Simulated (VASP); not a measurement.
Set up this calculation in VASP 6.6.1, as the native input.

```yaml
Task: single point
Functional: PBEsol
Potentials_or_basis: VASP PAW PBE potentials, release 64 (Sn_d, Te)
Cutoff: 500 eV
k_mesh: 10 × 10 × 10
Occupations: gaussian, width 0.01 eV
Spin: no spin polarisation
Dipole_correction: no
Further_INCAR_settings: ALGO = Normal; EDIFF = 1e-06; NBANDS = 17
```

The structure of SnTe lies in POSCAR:

```
SnTe
1.0
    0.0000000000      3.1441240262      3.1441240262
    3.1441240262      0.0000000000      3.1441240262
    3.1441240262      3.1441240262      0.0000000000
Sn Te
1 1
Direct
    0.0000000000      0.0000000000      0.0000000000
    0.5000000000      0.5000000000      0.5000000000
```

The input as run:

INCAR

```
  PREC = Accurate
  ENCUT = 500
  EDIFF = 1E-6
  ISMEAR = 0
  SIGMA = 0.01
  LREAL = F
  LASPH = T
  NELM = 120
  ALGO = Normal
  ISIF = 2
  LWAVE = F
  LCHARG = T
  GGA = PS
  LELF = T
  LVHAR = T
  NBANDS = 17
  GGA_COMPAT = F
```

KPOINTS

```
regular mesh
0
Gamma
  10 10 10
```

Potentials or basis: VASP PAW PBE potentials, release 64 (Sn_d, Te).

Launch:

```bash
$ cat potpaw_PBE.64/Sn_d/POTCAR potpaw_PBE.64/Te/POTCAR > POTCAR
$ mpirun -np 1 vasp_std > vasp.out
```

Results of the run:

| Property | Result |
| --- | --- |
| Pressure | 0.0 GPa |
| Band gap on the k mesh | 0.16 eV |

Caveat: semilocal functionals underestimate gaps, and a narrow one can read as zero; the PAW data sets were made with another functional, which shifts forces and pressure a little; spin-orbit coupling is left out, which moves the levels of the heavy elements.

Wall time 17 s on 1 thread of Intel(R) Xeon(R) Platinum 8375C CPU @ 2.90GHz (Ice Lake), with other jobs on the host, peak memory 0.2 GiB.
